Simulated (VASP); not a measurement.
The system is CsCl.

```
CELL_PARAMETERS angstrom
0.00000 3.76621 4.12790
3.76621 0.00000 4.12790
3.76621 3.76621 0.00000
ATOMIC_POSITIONS crystal
Cs 0.00000 0.00000 0.00000
Cl 0.25000 0.25000 0.25000
```

This cell differs from its parent crystal: epitaxial xy strain -3.6%.

Base run:

```yaml
Program: VASP 6.6.1
Functional: PBE
Potentials_or_basis: VASP PAW PBE potentials, release 64 (Cs_sv, Cl)
Cutoff: 500 eV
k_mesh: 6 × 6 × 6
Occupations: fermi-dirac, width 0.02 eV
Spin: no spin polarisation
```

Its results: band gap on the k mesh 4.33 eV (least direct gap 4.58 eV); pressure 0.1 GPa.

Question: The run is repeated on the same cell with these changes: functional from PBE to r2SCAN; cutoff from 500 eV to 550 eV; occupations from fermi-dirac, width 0.02 eV to gaussian, width 0.01 eV. What comes out?

Answer: Band gap on the k mesh 4.93 eV (least direct gap 5.17 eV); pressure 0.1 GPa.

Caveats: spin-orbit coupling is left out, which moves the levels of the heavy elements; the PAW data sets were made with another functional, which shifts forces and pressure a little (at least some runs).

A k mesh can miss the band edges.

Wall times with 2 atoms in the input: PBE single point, 1.9 min; r2SCAN single point, 13 min. They ran on one MPI rank of AMD EPYC 7R13. Launch command: `mpirun -np 1 vasp_std > vasp.out`. Each time covers all that its run computed. The hosts were shared with other jobs, which can slow a run.
